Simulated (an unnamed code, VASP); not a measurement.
## WSe2 in VASP and in the unnamed code

The input INCAR:

```
PREC = Accurate
ENCUT = 520
EDIFF = 1E-7
ISMEAR = 0
SIGMA = 0.05
LREAL = False
LASPH = True
NELM = 60
ALGO = Normal
ISIF = 2
LWAVE = False
LCHARG = True
LDIPOL = True
IDIPOL = 3
DIPOL = 0.5 0.5 0.383
GGA = PE
IVDW = 12
LELF = True
LVHAR = True
LVACPOTAV = True
NBANDS = 35
```

The input KPOINTS:

```
regular mesh
0
Gamma
  9 9 1
```

File POSCAR:

```
WSe2
1.0
    3.2854929709      0.0000000000      0.0000000000
   -1.6427464855      2.8453203767      0.0000000000
    0.0000000000      0.0000000000     24.2386466774
Se W
4 2
Direct
    0.3333333333      0.6666666667      0.1856539294
    0.3333333333      0.6666666667      0.3246601777
    0.6666666667      0.3333333333      0.4405907426
    0.6666666667      0.3333333333      0.5795969909
    0.6666666667      0.3333333333      0.2551570536
    0.3333333333      0.6666666667      0.5100938667
```

Input for the unnamed code:

```yaml
crystal:
  lattice:
    - [3.2854929709, 0.0, 0.0]
    - [-1.6427464855, 2.8453203767, 0.0]
    - [0.0, 0.0, 24.2386466774]
  atoms:
    - { symbol: Se, position: [0.3333333333, 0.6666666667, 0.1856539294] }
    - { symbol: W, position: [0.6666666667, 0.3333333333, 0.2551570536] }
    - { symbol: Se, position: [0.3333333333, 0.6666666667, 0.3246601777] }
    - { symbol: Se, position: [0.6666666667, 0.3333333333, 0.4405907426] }
    - { symbol: W, position: [0.3333333333, 0.6666666667, 0.5100938667] }
    - { symbol: Se, position: [0.6666666667, 0.3333333333, 0.5795969909] }
basis:
  ecutwfc: 420
kpoints:
  mp_grid: { grid: [9, 9, 1] }
hamiltonian:
  xc: pbe
  pseudopotentials: { kind: paw, paw: { folder: soft_1 } }
  dispersion: d3bj
scf:
  occupations: { method: gaussian, width: 0.05 }
output:
  forces: true
  eigenvalues: true
  write_density: true
  write_potential: true
  elf: true
  volumetric_format: npy
efield:
  axis: 3
  dipole_correction: true
  ramp_width: 0.04
```

Alike in both runs: task single point; functional PBE; dispersion D3(BJ); k mesh 9 × 9 × 1; occupations gaussian, width 0.05 eV; no spin polarisation.

|  | VASP | unnamed code |
| --- | --- | --- |
| version | VASP 6.6.1 | unnamed code |
| potentials or method | VASP PAW PBE potentials, release 64 (Se, W_sv) | scalar-relativistic, plane waves, PAW |
| plane-wave cutoff (eV) | 520 | 420 |
| valence electrons in the cell | 52 | 92 |

The unnamed code gave:

* gap on the k mesh at the Fermi level (eV): 1.18
* least direct gap on the mesh (eV): 1.60
* rms of the force components (eV/Å): 0.063

Problem. Which values does VASP return?

Solution. gap on the k mesh at the Fermi level (eV): 1.17; least direct gap on the mesh (eV): 1.59; rms of the force components (eV/Å): 0.048.

VASP's potentials hold 52 valence electrons a cell and the unnamed code's 92, so a difference there can come from the potentials and not from the codes. The unnamed code's warnings: xc potential rough in thin density.

Neither program's run includes spin-orbit coupling.

How long it took:

|  | VASP | unnamed code |
| --- | --- | --- |
| wall time | not given | 24 s |
| run on | 1 core | 2 threads |
| processor | Intel Xeon 6975P-C (Granite Rapids) | Arm Neoverse N1 |
| launch command | `mpirun -np 1 vasp_std > vasp.out` | `dft run input.yaml --threads 2 --pin off --max-ram 6144MiB --backend cpu --events-out ev --progress --plain --runs-dir out` |

Each time is that of a single run on a shared host, so it is rough. A time includes anything else that the run computed. The unnamed code was a development build.
